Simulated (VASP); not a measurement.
# CuO (P4/mmm) in VASP: further runs

CuO is run at these levels: r2SCAN+D3(BJ), LDA; tasks: relaxation of cell and atoms, single point.

Everything below comes from runs of VASP 6.6.1. Logs are shortened: lines on timing, memory, paths and dates and some standing lists are left out, and cuts for length are marked.

## (1) The cell of the first run

Symmetry: P4/mmm, No. 123, tetragonal system. The conventional cell has a = 4.161 Å, b = 4.161 Å, c = 3.888 Å, α = 90.00°, β = 90.00°, γ = 90.00°. Within 2.6 Å of Cu (site symmetry mmm) lie 4 O at 1.94 to 2.08 Å. Cu (site symmetry 4/mmm) has 6 O at 1.94 to 2.08 Å within 2.6 Å. Within 2.6 Å of O (site symmetry 4/mmm) lie 6 Cu at 1.94 to 2.08 Å. Within 2.6 Å of O (site symmetry mmm) lie 4 Cu at 1.94 to 2.08 Å.

## (2) Relaxation of cell and atoms, r2SCAN+D3(BJ)

Input file POSCAR:

```
CuO
1.0
    4.1609370000      0.0000000000      0.0000000000
    0.0000000000      4.1609370000      0.0000000000
    0.0000000000      0.0000000000      3.8876430000
Cu O
3 3
Direct
    0.5000000000      0.0000000000      0.5000000000
    0.0000000000      0.5000000000      0.5000000000
    0.0000000000      0.0000000000      0.0000000000
    0.0000000000      0.0000000000      0.5000000000
    0.5000000000      0.0000000000      0.0000000000
    0.0000000000      0.5000000000      0.0000000000
```

Input file INCAR.step1:

```
SYSTEM = CuO
ALGO = Normal
EDIFF = 1E-4
ENCUT = 600
GGA = PE
ISMEAR = -1
LASPH = .TRUE.
LCHARG = .FALSE.
LREAL = .FALSE.
LWAVE = .TRUE.
NELM = 60
PREC = Accurate
SIGMA = 0.05
```

Input file INCAR.step2:

```
SYSTEM = CuO
ALGO = Normal
EDIFF = 1E-6
EDIFFG = -0.01
ENCUT = 600
IBRION = 2
ISIF = 3
ISMEAR = -1
ISTART = 1
IVDW = 12
LASPH = .TRUE.
LCHARG = .FALSE.
LMIXTAU = .TRUE.
LREAL = .FALSE.
LWAVE = .FALSE.
METAGGA = R2SCAN
NELM = 60
NSW = 60
PREC = Accurate
SIGMA = 0.05
VDW_A1 = 0.49484001
VDW_A2 = 5.73083694
VDW_S6 = 1.0
VDW_S8 = 0.78981345
```

Input file KPOINTS:

```
k-points
0
G
  7 7 7
  0 0 0
```

Potentials or basis: VASP PAW PBE potentials, release 64 (Cu, O).

Run with:

```bash
> cat potpaw_PBE.64/Cu/POTCAR potpaw_PBE.64/O/POTCAR > POTCAR
> cp INCAR.step1 INCAR
> mpirun -np 1 vasp_std > vasp.out
> cp INCAR.step2 INCAR
> mpirun -np 1 vasp_std > vasp.out
```

OUTCAR:

```text
SYSTEM = CuO
   EDIFF = 1E-6
   EDIFFG = -0.01
   ENCUT = 600
   IBRION = 2
   ISIF = 3
   ISMEAR = -1
   ISTART = 1
   IVDW = 12
   LASPH = .TRUE.
   LREAL = .FALSE.
   METAGGA = R2SCAN
   NELM = 60
   NSW = 60
   PREC = Accurate
 IVDW          = 12

 ion  position               nearest neighbor table
   1  0.500  0.000  0.500-   5 1.94   5 1.94   4 2.08   4 2.08
   2  0.000  0.500  0.500-   6 1.94   6 1.94   4 2.08   4 2.08
   3  0.000  0.000  0.000-   4 1.94   4 1.94   6 2.08   5 2.08   6 2.08   5 2.08
   4  0.000  0.000  0.500-   3 1.94   3 1.94   1 2.08   2 2.08   2 2.08   1 2.08
   5  0.500  0.000  0.000-   1 1.94   1 1.94   3 2.08   3 2.08
   6  0.000  0.500  0.000-   2 1.94   2 1.94   3 2.08   3 2.08

  LATTYP: Found a simple tetragonal cell.
 ALAT       =     4.1609370000
 C/A-ratio  =     0.9343191209

  Lattice vectors:

 A1 = (   4.1609370000,   0.0000000000,   0.0000000000)
 A2 = (   0.0000000000,   4.1609370000,   0.0000000000)
 A3 = (   0.0000000000,   0.0000000000,   3.8876430000)

Analysis of symmetry for initial positions (statically):
=====================================================================
 Subroutine PRICEL returns:
 Original cell was already a primitive cell.

 Routine SETGRP: Setting up the symmetry group for a
 simple tetragonal supercell.

 Subroutine GETGRP returns: Found 16 space group operations
 (whereof 16 operations were pure point group operations)
 out of a pool of 16 trial point group operations.

The static configuration has the point symmetry D_4h.

Analysis of symmetry for dynamics (positions and initial velocities):
=====================================================================
 Subroutine PRICEL returns:
 Original cell was already a primitive cell.

 Routine SETGRP: Setting up the symmetry group for a
 simple tetragonal supercell.

 Subroutine GETGRP returns: Found 16 space group operations
 (whereof 16 operations were pure point group operations)
 out of a pool of 16 trial point group operations.

The dynamic configuration has the point symmetry D_4h.

 Subroutine INISYM returns: Found 16 space group operations
 (whereof 16 operations are pure point group operations),
 and found     1 'primitive' translations

----------------------------------------------------------------------------------------

                                     Primitive cell

  volume of cell :      67.3083

  direct lattice vectors                    reciprocal lattice vectors
     4.160937000  0.000000000  0.000000000     0.240330483  0.000000000  0.000000000
     0.000000000  4.160937000  0.000000000     0.000000000  0.240330483  0.000000000
     0.000000000  0.000000000  3.887643000     0.000000000  0.000000000  0.257225265

  length of vectors
     4.160937000  4.160937000  3.887643000     0.240330483  0.240330483  0.257225265

  position of ions in fractional coordinates (direct lattice)
     0.500000000  0.000000000  0.500000000
     0.000000000  0.500000000  0.500000000
     0.000000000  0.000000000  0.000000000
     0.000000000  0.000000000  0.500000000
     0.500000000  0.000000000  0.000000000
     0.000000000  0.500000000  0.000000000

  ion indices of the primitive-cell ions
   primitive index   ion index
                 1           1
                 2           2
                 3           3
                 4           4
                 5           5
                 6           6

----------------------------------------------------------------------------------------

 KPOINTS: k-points

Automatic generation of k-mesh.
 Grid dimensions read from file:
 generate k-points for:    7    7    7

 Generating k-lattice:

  Cartesian coordinates                     Fractional coordinates (reciprocal lattice)
     0.034332926  0.000000000  0.000000000     0.142857143  0.000000000  0.000000000
     0.000000000  0.034332926  0.000000000     0.000000000  0.142857143  0.000000000
     0.000000000  0.000000000  0.036746466     0.000000000  0.000000000  0.142857143

  Length of vectors
     0.034332926  0.034332926  0.036746466

  Shift w.r.t. Gamma in fractional coordinates (k-lattice)
     0.000000000  0.000000000  0.000000000

 Subroutine IBZKPT returns following result:
 ===========================================

 Found     40 irreducible k-points:

 Following reciprocal coordinates:
            Coordinates               Weight
  0.000000  0.000000  0.000000      1.000000
  0.142857  0.000000  0.000000      4.000000
  0.285714  0.000000  0.000000      4.000000
  0.428571  0.000000  0.000000      4.000000
  0.142857  0.142857  0.000000      4.000000
  0.285714  0.142857  0.000000      8.000000
[... 16 lines left out ...]
  0.285714  0.000000  0.285714      8.000000
  0.428571  0.000000  0.285714      8.000000
 [... further k-points ...]
   k-points           NKPTS =     40   k-points in BZ     NKDIM =     40   number of bands    NBANDS=     30
   number of dos      NEDOS =    301   number of ions     NIONS =      6
   total plane-waves  NPLWV =  41472
   dimension x,y,z NGX =    36 NGY =   36 NGZ =   32
   dimension x,y,z NGXF=    72 NGYF=   72 NGZF=   64
   ions per type =               3   3
   NGX,Y,Z   is equivalent  to a cutoff of  14.38, 14.38, 13.68 a.u.
   NGXF,Y,Z  is equivalent  to a cutoff of  28.77, 28.77, 27.37 a.u.
 SYSTEM =  CuO
   PREC   = accura    normal or accurate (medium, high low for compatibility)
   ISTART =      1    job   : 0-new  1-cont  2-samecut
   ICHARG =      0    charge: 1-file 2-atom 10-const
   ISPIN  =      1    spin polarized calculation?
   LNONCOLLINEAR =      F non collinear calculations
   LSORBIT =      F    spin-orbit coupling
   LASPH  =      T    aspherical Exc in radial PAW
   ENCUT  =  600.0 eV  44.10 Ry    6.64 a.u.   8.31  8.31  7.76*2*pi/ulx,y,z
   NELM   =     60;   NELMIN=  2; NELMDL=  0     # of ELM steps
   EDIFF  = 0.1E-05   stopping-criterion for ELM
   LREAL  =      F    real-space projection
   EDIFFG = -.1E-01   stopping-criterion for IOM
   NSW    =     60    number of steps for IOM
   IBRION =      2    ionic relax: 0-MD 1-quasi-New 2-CG
   NFREE  =      1    steps in history (QN), initial steepest desc. (CG)
   ISIF   =      3    stress and relaxation
   ISYM   =      2    0-nonsym 1-usesym 2-fastsym
   POTIM  = 0.5000    time-step for ionic-motion
   TEBEG  =    0.0;   TEEND  =   0.0 temperature during run
   PSTRESS=    0.0 pullay stress
   NELECT =      51.0000    total number of electrons
   NUPDOWN=      -1.0000    fix difference up-down
   EMIN   =  10.00;   EMAX   =-10.00  energy-range for DOS
   EFERMI =   0.00;   METHOD = LEGACY
   ISMEAR =    -1;   SIGMA  =   0.05  broadening in eV -4-tet -1-fermi 0-gaus
   EFERMI_NEDOS =   21; number of points for ismear=-14 and -15
   IALGO  =     38    algorithm
   IMIX   =      4    mixing-type and parameters
     AMIX     =   0.40;   BMIX     =  1.00
     AMIX_MAG =   1.60;   BMIX_MAG =  1.00
  volume/ion in A,a.u.               =      11.22        75.70
  Fermi-wavevector in a.u.,A,eV,Ry     =   1.492481  2.820379 30.306951  2.227498
  Thomas-Fermi vector in A             =   2.605003
   LORBIT       =      0    0 simple, 1 ext, 2 COOP (PROOUT), +10 PAW based schemes
   METAGGA = R2SCAN    functional components
   LHFCALC =     F    Hartree Fock is set to
   AEXX    =    0.0000 exact exchange contribution
   IVDW    =    12    specifies the selected vdW correction
   LEPSILON=     F    determine dielectric tensor
   LRPA    =     F    only Hartree local field effects (RPA)
 conjugate gradient relaxation of ions
 non-spin polarized calculation
  energy-cutoff  :      600.00
  volume of cell :       67.31
 maximum number of plane-waves:      2268
 NGX is ok and might be reduce to    36

--------------------------------------- Ionic step        1  -------------------------------------------

 number of electron      51.0000019 magnetization

 Free energy of the ion-electron system (eV)
  ---------------------------------------------------
  ext. energy  EPLUGINS =         0.00000000
  ---------------------------------------------------
  free energy    TOTEN  =       -53.10709510 eV

  energy without entropy =      -53.08125160  energy(sigma->0) =      -53.09417335

------------------------ aborting loop because EDIFF is reached ----------------------------------------

 Edisp (eV)   -0.72409

 E8    (eV) :    -0.2137

  FORCE on cell =-STRESS in cart. coord.  units (eV):
  Direction    XX          YY          ZZ          XY          YZ          ZX
  --------------------------------------------------------------------------------------
  -------------------------------------------------------------------------------------
  Total      -2.13054    -2.13054    -3.14302     0.00000     0.00000     0.00000
  in kB     -50.71440   -50.71440   -74.81509     0.00000     0.00000     0.00000
  external pressure =      -58.75 kB  Pullay stress =        0.00 kB
[... 109 lines left out ...]
  FREE ENERGIE OF THE ION-ELECTRON SYSTEM (eV)
  ---------------------------------------------------
  free  energy   TOTEN  =       -53.8754674719 eV

  energy  without entropy=      -53.8506718744  energy(sigma->0) =      -53.86306967

[... ionic steps 4 to 7 ...]

--------------------------------------- Ionic step        8  -------------------------------------------

 number of electron      50.9999960 magnetization

------------------------ aborting loop because EDIFF is reached ----------------------------------------

 Edisp (eV)   -0.75795

 E8    (eV) :    -0.2238
[... 77 lines left out ...]
  energy  without entropy=      -53.8578045250  energy(sigma->0) =      -53.86958529

--------------------------------------- Ionic step       10  -------------------------------------------

 number of electron      50.9999960 magnetization

 Free energy of the ion-electron system (eV)
  ---------------------------------------------------
  ext. energy  EPLUGINS =         0.00000000
  ---------------------------------------------------
  free energy    TOTEN  =       -53.12422926 eV

  energy without entropy =      -53.10071649  energy(sigma->0) =      -53.11247288

 E-fermi :   4.3939     XC(G=0): -12.1144

 val. band max:        4.3569571915   @ k =   0.4286   0.4286   0.4286
 cond. band min:       4.4012881748   @ k =   0.4286   0.2857   0.2857
 fundamental gap:      0.0443309833
 Fermi energy:         4.3938826599

 k-point     1 :       0.0000    0.0000    0.0000
  band No.  band energies     occupation
      1     -16.9085      2.00000
      2     -14.7080      2.00000
      3     -14.2011      2.00000
      4      -2.0116      2.00000
      5      -1.8483      2.00000
      6      -1.8483      2.00000
[... 781 lines left out ...]
     29      10.5974      0.00000
     30      12.9363      0.00000

 [... further k-points ...]

------------------------ aborting loop because EDIFF is reached ----------------------------------------

 Edisp (eV)   -0.75723

 E8    (eV) :    -0.2236

  FORCE on cell =-STRESS in cart. coord.  units (eV):
  Direction    XX          YY          ZZ          XY          YZ          ZX
  --------------------------------------------------------------------------------------
  -------------------------------------------------------------------------------------
  Total      -0.00583    -0.00583    -0.03456     0.00000    -0.00000     0.00000
  in kB      -0.14501    -0.14501    -0.85929     0.00000    -0.00000     0.00000
  external pressure =       -0.38 kB  Pullay stress =        0.00 kB
[... 21 lines left out ...]
  FREE ENERGIE OF THE ION-ELECTRON SYSTEM (eV)
  ---------------------------------------------------
  free  energy   TOTEN  =       -53.8814615598 eV

  energy  without entropy=      -53.8579487904  energy(sigma->0) =      -53.86970518

 reached required accuracy - stopping structural energy minimisation
```

It took 16 min on 1 thread of Intel Xeon 6975P-C (Granite Rapids), shared host; peak memory 0.27 GiB.

Results:

| Quantity | Value |
| --- | --- |
| Free energy | -53.8815 eV |
| Relaxed volume | 10.74 Å³/atom |
| Relaxed cell | a = 4.084 Å, b = 4.084 Å, c = 3.863 Å, α = 90.00°, β = 90.00°, γ = 90.00° |
| Space group after relaxing (to 0.1 Å) | P4/mmm (No. 123) |
| Energy gained by relaxing | 8.4 meV/atom |
| Ionic steps | 10 |
| Pressure after relaxing | 0.0 GPa |
| Band gap on the k mesh | zero (an odd number of electrons rules out a gap without spin polarisation) |
| Dispersion energy per atom | -0.126 eV |

The path:
```
step  energy change (eV)  largest force (eV/Å)  pressure (GPa)  volume (Å³)
   1              0.0000                0.0000           -5.87        67.31
   2             -0.0167                0.0000            4.76        63.38
   3             -0.0443                0.0000           -0.27        65.06
   4             -0.0443                0.0000           -0.05        65.02
   5             -0.0484                0.0000           -0.06        64.75
   6             -0.0502                0.0000            0.09        64.46
   7             -0.0502                0.0000            0.08        64.39
   8             -0.0502                0.0000            0.22        64.38
   9             -0.0502                0.0000           -0.31        64.54
  10             -0.0503                0.0000           -0.04        64.44
```

Final structure:
```cif
data_structure
_symmetry_space_group_name_H-M 'P 1'
_symmetry_Int_Tables_number 1
_cell_length_a 4.0841
_cell_length_b 4.0841
_cell_length_c 3.8634
_cell_angle_alpha 90.000
_cell_angle_beta 90.000
_cell_angle_gamma 90.000
_cell_volume 64.44
loop_
_atom_site_label
_atom_site_type_symbol
_atom_site_fract_x
_atom_site_fract_y
_atom_site_fract_z
_atom_site_occupancy
Cu1 Cu 0.50000 0.00000 0.50000 1
Cu2 Cu 0.00000 0.50000 0.50000 1
Cu3 Cu 0.00000 0.00000 0.00000 1
O1 O 0.00000 0.00000 0.50000 1
O2 O 0.50000 0.00000 0.00000 1
O3 O 0.00000 0.50000 0.00000 1
```

Caveat: the PAW data sets were made with another functional, which shifts forces and pressure a little; an odd number of electrons without spin polarisation forces a metal; a magnetic or distorted state may lie lower; semilocal functionals often make such compounds metallic where correlation or magnetic order opens a gap, which also shifts bond lengths. With open d or f shells a metallic result of r2SCAN can be an artefact of self-interaction; +U or a hybrid may open a gap.

(Continued in part 2 of 2.)

The gap in the log of VASP goes by the Fermi energy; the results here count the filled bands.